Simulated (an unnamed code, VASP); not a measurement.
**Two plane-wave programs on CdF2**

```
Cd F
1.0
     0.00000    2.69400    2.69400
     2.69400    0.00000    2.69400
     2.69400    2.69400    0.00000
Cd F
1 2
Cartesian
  0.0000 0.0000 0.0000
  1.3470 1.3470 1.3470
  4.0410 4.0410 4.0410
```

Alike in both runs: task single point; functional r2SCAN; k mesh 10 × 10 × 10; occupations gaussian, width 0.05 eV; no spin polarisation.

|  | VASP | unnamed code |
| --- | --- | --- |
| version | VASP 6.6.1 | unnamed code |
| potentials or method | VASP PAW PBE potentials, release 64 (Cd_sv_GW, F) | scalar-relativistic, plane waves, PAW |
| plane-wave cutoff (eV) | 770 | 500 |
| valence electrons in the cell | 34 | 34 |

```csv
,VASP,unnamed code,unnamed code less VASP
gap on the k mesh at the Fermi level (eV),3.80,3.80,+0.006
pressure (GPa),-0.4,0.0,+0.42
```

VASP's potentials were made for PBE, not for r2SCAN.

How long it took:

- unnamed code: 37 s of wall time on 1 thread of an Arm Neoverse N1, started by `dft run input.yaml --threads 1 --pin off --max-ram 2560MiB --backend cpu --events-out ev --progress --plain --runs-dir out`.

Each time is that of a single run on a shared host, so it is rough. A run may also have computed things that aren't shown. The unnamed code was a development build.
